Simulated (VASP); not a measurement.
# ZnO (P6_3mc) in VASP: settings compared, part 2 of 2

VASP 6.6.1. Earlier steps stand in the parts before.

## 3. Single point, b88 exchange, pbe correlation

This run uses another cell than the first one, of 11.42 Å³/atom.

Contents of INCAR:

```
  PREC = Accurate
  ENCUT = 1340
  EDIFF = 1E-6
  ISMEAR = -1
  SIGMA = 0.05
  LREAL = F
  LASPH = T
  NELM = 120
  ALGO = Normal
  ISIF = 2
  LWAVE = F
  LCHARG = F
  GGA = LIBXC
  LIBXC1 = GGA_X_B88
  LIBXC2 = GGA_C_PBE
  NBANDS = 26
  GGA_COMPAT = F
```

Contents of KPOINTS:

```
Automatic mesh
0
Gamma
  9 9 5
```

Contents of POSCAR:

```
ZnO
1.0
    3.2053930491      0.0000000000      0.0000000000
   -1.6026965246      2.7759518096      0.0000000000
    0.0000000000      0.0000000000      5.1353529565
Zn O
2 2
Direct
    0.6666666667      0.3333333333      0.0000000000
    0.3333333333      0.6666666667      0.5000000000
    0.3333333333      0.6666666667      0.8790100000
    0.6666666667      0.3333333333      0.3790100000
```

Potentials or basis: VASP PAW PBE potentials, release 64 (Zn, O_h).

Run with:

```
$ cat potpaw_PBE.64/Zn/POTCAR potpaw_PBE.64/O_h/POTCAR > POTCAR
$ mpirun -np 1 vasp_std > vasp.out
```

OUTCAR:

```text
PREC = Accurate
   ENCUT = 1340
   EDIFF = 1E-6
   ISMEAR = -1
   LREAL = F
   LASPH = T
   NELM = 120
   ISIF = 2
   GGA = LIBXC

 ion  position               nearest neighbor table
   1  0.667  0.333  0.000-   4 1.95   3 1.95   3 1.95   3 1.95
   2  0.333  0.667  0.500-   3 1.95   4 1.95   4 1.95   4 1.95
   3  0.333  0.667  0.879-   2 1.95   1 1.95   1 1.95   1 1.95
   4  0.667  0.333  0.379-   1 1.95   2 1.95   2 1.95   2 1.95

  LATTYP: Found a hexagonal cell.
[... 895 lines left out ...]

  FORCE on cell =-STRESS in cart. coord.  units (eV):
  Direction    XX          YY          ZZ          XY          YZ          ZX
  --------------------------------------------------------------------------------------
  -------------------------------------------------------------------------------------
  Total        3.2602446      3.2602446      3.8254609     -0.0000000      0.0000000      0.0000000
  in kB      114.3134286    114.3134286    134.1315183     -0.0000000      0.0000000      0.0000000
  external PRESSURE =     120.9194585 kB  Pullay stress =       0.0000000 kB

 VOLUME and BASIS-vectors are now :
 -----------------------------------------------------------------------------
  energy-cutoff  :     1340.00
  volume of cell :       45.69
      direct lattice vectors                 reciprocal lattice vectors
     3.205393049  0.000000000  0.000000000     0.311974221  0.180118401  0.000000000
    -1.602696525  2.775951810  0.000000000     0.000000000  0.360236801  0.000000000
     0.000000000  0.000000000  5.135352957     0.000000000  0.000000000  0.194728582

 POSITION                                       TOTAL-FORCE (eV/Angst)
 -----------------------------------------------------------------------------------
      1.60270      0.92532      0.00000         0.000000     -0.000000     -0.087357
     -0.00000      1.85063      2.56768        -0.000000     -0.000000     -0.087357
     -0.00000      1.85063      4.51403         0.000000      0.000000      0.087357
      1.60270      0.92532      1.94635        -0.000000     -0.000000      0.087357
 -----------------------------------------------------------------------------------
    total drift:                                0.000000     -0.000000     -0.000220

  FREE ENERGIE OF THE ION-ELECTRON SYSTEM (eV)
  ---------------------------------------------------
  free  energy   TOTEN  =       -17.2598736256 eV

  energy  without entropy=      -17.2598718312  energy(sigma->0) =      -17.25987273
```

OSZICAR:

```text
N       E                     dE             d eps       ncg     rms          rms(c)
DAV:   1     0.442369669593E+03    0.44237E+03   -0.31459E+04  1912   0.382E+03
DAV:   2     0.566639267476E+02   -0.38571E+03   -0.36224E+03  1928   0.666E+02
DAV:   3    -0.164672956246E+02   -0.73131E+02   -0.70013E+02  2192   0.217E+02
DAV:   4    -0.204634458630E+02   -0.39962E+01   -0.39610E+01  2070   0.554E+01
DAV:   5    -0.205035897099E+02   -0.40144E-01   -0.40112E-01  2094   0.558E+00    0.159E+01
DAV:   6    -0.170457449050E+02    0.34578E+01   -0.58697E+00  3036   0.595E+01    0.964E+00
DAV:   7    -0.173069185945E+02   -0.26117E+00   -0.33052E+00  2060   0.170E+01    0.585E+00
DAV:   8    -0.173096723224E+02   -0.27537E-02   -0.54915E-01  2758   0.755E+00    0.192E+00
DAV:   9    -0.172573773880E+02    0.52295E-01   -0.10564E-01  2708   0.605E+00    0.434E-01
DAV:  10    -0.172596741530E+02   -0.22968E-02   -0.46749E-02  1890   0.172E+00    0.117E-01
DAV:  11    -0.172598632869E+02   -0.18913E-03   -0.11378E-03  2246   0.555E-01    0.301E-02
DAV:  12    -0.172598676211E+02   -0.43342E-05   -0.25807E-04  2274   0.436E-01    0.157E-02
DAV:  13    -0.172598775881E+02   -0.99670E-05   -0.27413E-05  2228   0.104E-01    0.203E-02
DAV:  14    -0.172598736232E+02    0.39649E-05   -0.13348E-05  2236   0.388E-02    0.375E-03
DAV:  15    -0.172598736256E+02   -0.23865E-08   -0.13875E-06  1324   0.101E-02
   1 F= -.17259874E+02 E0= -.17259873E+02  d E =-.179437E-05
```

stdout:

```text
POSCAR found type information on POSCAR ZnO
 POSCAR found :  2 types and       4 ions
 scaLAPACK will be used
 -----------------------------------------------------------------------------
|                                                                             |
|                                                                             |
|     You enforced a specific xc type in the INCAR file but a different       |
|     I HOPE YOU KNOW WHAT YOU ARE DOING!                                     |
|                                                                             |
 -----------------------------------------------------------------------------

 LDA part: xc-table for (None,None), standard interpolation
 POSCAR, INCAR and KPOINTS ok, starting setup
 FFT: planning ... GRIDC
 FFT: planning ... GRID_SOFT
 FFT: planning ... GRID
 WAVECAR not read
 entering main loop
```

Wall time 93 s (1 thread of Intel Xeon 6975P-C (Granite Rapids), shared host); peak memory 0.39 GiB.

What came out:

```yaml
Free_energy: -17.2599 eV
Pressure: 12.1 GPa
Largest_force: 0.087 eV/Å
Band_gap_on_the_k_mesh: 0.87 eV
```

Forces in eV/Å, atoms in the order of the input:
```
Zn   0.000  0.000 -0.087
Zn   0.000  0.000 -0.087
O    0.000  0.000  0.087
O    0.000  0.000  0.087
```

Stress tensor (GPa, compression positive):
```
11.43  0.00  0.00
 0.00 11.43  0.00
 0.00  0.00 13.41
```

Levels at points of the mesh, in eV from the valence-band top:
```tsv
k point	band 16	band 17	band 18	band 19	band 20	band 21
(0.00, 0.00, 0.00)	-0.08	0.00	0.00	0.87	5.38	8.42
```

Caveat: the cell stands under pressure; the PAW data sets were made with another functional, which shifts forces and pressure a little.

## 4. Single point, r2SCANh

Contents of POSCAR:

```
ZnO
1.0
    3.2493080000      0.0000000000      0.0000000000
   -1.6246540000      2.8139832727      0.0000000000
    0.0000000000      0.0000000000      5.2057090000
Zn O
2 2
Direct
    0.6666666667      0.3333333333      0.0000000000
    0.3333333333      0.6666666667      0.5000000000
    0.3333333333      0.6666666667      0.8790100000
    0.6666666667      0.3333333333      0.3790100000
```

Contents of INCAR.step1:

```
SYSTEM = ZnO
  PREC = Accurate
  ENCUT = 520
  EDIFF = 1E-5
  ISMEAR = -1
  SIGMA = 0.05
  LREAL = .FALSE.
  LASPH = .TRUE.
  NELM = 60
  ALGO = Normal
  ISIF = 2
  LWAVE = .TRUE.
  GGA = PE
  NBANDS = 26
```

Contents of INCAR.step2:

```
SYSTEM = ZnO
  PREC = Accurate
  ENCUT = 520
  EDIFF = 1E-7
  ISMEAR = -1
  SIGMA = 0.05
  LREAL = .FALSE.
  LASPH = .TRUE.
  NELM = 60
  ALGO = Normal
  ISIF = 2
  LWAVE = .FALSE.
  LCHARG = .TRUE.
  METAGGA = R2SCAN
  LHFCALC = .TRUE.
  AEXX = 0.1
  LMIXTAU = .TRUE.
  PRECFOCK = Normal
  LELF = .TRUE.
  LVHAR = .TRUE.
  ISTART = 1
  NBANDS = 26
```

Contents of KPOINTS:

```
Automatic mesh
0
G
  5 5 3
  0 0 0
```

Potentials or basis: VASP PAW PBE potentials, release 64 (Zn, O).

Run with:

```
$ cat potpaw_PBE.64/Zn/POTCAR potpaw_PBE.64/O/POTCAR > POTCAR
$ cp INCAR.step1 INCAR
$ mpirun -np 1 vasp_std > vasp.out
$ cp INCAR.step2 INCAR
$ mpirun -np 1 vasp_std > vasp.out
```

It took 31 min on 1 thread of Intel Xeon 6975P-C (Granite Rapids), shared host; peak memory 0.18 GiB.

It converged, with:

```
Free energy            : -37.0213 eV
Pressure               : -1.0 GPa
Largest force          : 0.087 eV/Å
Band gap on the k mesh : 2.14 eV
```

Forces on the atoms (eV/Å):
```
Zn   0.000  0.000 -0.087
Zn   0.000  0.000 -0.087
O    0.000  0.000  0.087
O    0.000  0.000  0.087
```

Stress tensor (GPa, compression positive):
```
-1.49  0.00  0.00
 0.00 -1.49  0.00
 0.00  0.00  0.08
```

Levels at points of the mesh, in eV from the valence-band top:
```csv
k point,band 15,band 16,band 17,band 18,band 19,band 20,band 21,band 22
"(0.00, 0.00, 0.00)",-0.85,-0.07,0.00,0.00,2.14,6.86,9.92,14.71
```

Caveat: the k points lie up to 0.45 Å⁻¹ apart; the PAW data sets were made with another functional, which shifts forces and pressure a little.

## 5. Summary

| level | potentials or basis | cell | k mesh | cutoff (eV) | grid for exact exchange (PRECFOCK) | share of exact exchange | screening parameter | gap on the mesh (eV) | pressure (GPa) | largest force (eV/Å) |
| --- | --- | --- | --- | --- | --- | --- | --- | --- | --- | --- |
| PBE-based screened hybrid with 25 % exact exchange | VASP PAW PBE potentials, release 64 (Zn, O_h) | a = 3.249, b = 3.249, c = 5.206 Å, angles 90.0, 90.0, 120.0°, 4 atoms | 5 × 5 × 3 | 1000 | Normal | 0.25 | 0.20787 1/Å | 2.48 | 1.7 | 0.08 |
| b88 exchange, pbe correlation | VASP PAW PBE potentials, release 64 (Zn, O_h) | a = 3.205, b = 3.205, c = 5.135 Å, angles 90.0, 90.0, 120.0°, 4 atoms | 9 × 9 × 5 | 1340 | - | - | - | 0.87 | 12.1 | 0.09 |
| r2SCANh | VASP PAW PBE potentials, release 64 (Zn, O) | a = 3.249, b = 3.249, c = 5.206 Å, angles 90.0, 90.0, 120.0°, 4 atoms | 5 × 5 × 3 | 520 | Normal | 0.1 | - | 2.14 | -1.0 | 0.09 |

Alike in all rows: task single point; no spin polarisation; smearing fermi-dirac 0.05 eV.

Caveats: some runs use coarse meshes; the PAW data sets were made with another functional, which shifts forces and pressure a little; the cell stands under pressure (at least some runs).

Absolute energies hang on the potentials; compare differences alone.
